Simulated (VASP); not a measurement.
Write the native input for VASP 6.6.1 that does the following.

| Quantity | Value |
| --- | --- |
| Task | single point |
| Functional | PBE |
| Potentials or basis | VASP PAW PBE potentials, release 64 (Y_sv, N) |
| Cutoff | 450 eV |
| k mesh | 8 × 8 × 8 |
| Occupations | gaussian, width 0.02 eV |
| Spin | no spin polarisation |
| Further INCAR settings | ALGO = Normal; EDIFF = 1e-07 |

The structure of YN lies in POSCAR:

```
YN
1.0
    0.0000000000      2.4385000000      2.4385000000
    2.4385000000      0.0000000000      2.4385000000
    2.4385000000      2.4385000000      0.0000000000
Y N
1 1
Direct
   -0.0043640000      0.0024950000      0.0017160000
    0.5037080000      0.5005960000      0.4984190000
```

This cell differs from its parent crystal: atoms moved at random.

The input as run:

INCAR

```
ALGO = Normal ; EDIFF = 1E-7
ENCUT = 450 ; ISIF = 2
ISMEAR = 0 ; LASPH = True
LCHARG = False ; LREAL = False
LWAVE = False ; NELM = 100
PREC = Accurate ; SIGMA = 0.02
```

KPOINTS

```
k-points
0
Gamma
  8 8 8
```

Potentials or basis: VASP PAW PBE potentials, release 64 (Y_sv, N).

Launch:

```bash
$ cat potpaw_PBE.64/Y_sv/POTCAR potpaw_PBE.64/N/POTCAR > POTCAR
$ mpirun -np 1 vasp_std > vasp.out
```

Results of the run:

```yaml
Largest_force: 0.024 eV/Å
Band_gap_on_the_k_mesh: 0.19 eV (least direct gap 0.57 eV)
```

Caveat: the cell differs from its parent crystal (atoms moved at random).

Wall time 25 s on 1 thread of Intel(R) Xeon(R) 6975P-C (Granite Rapids), on a shared host, peak memory 0.22 GiB.
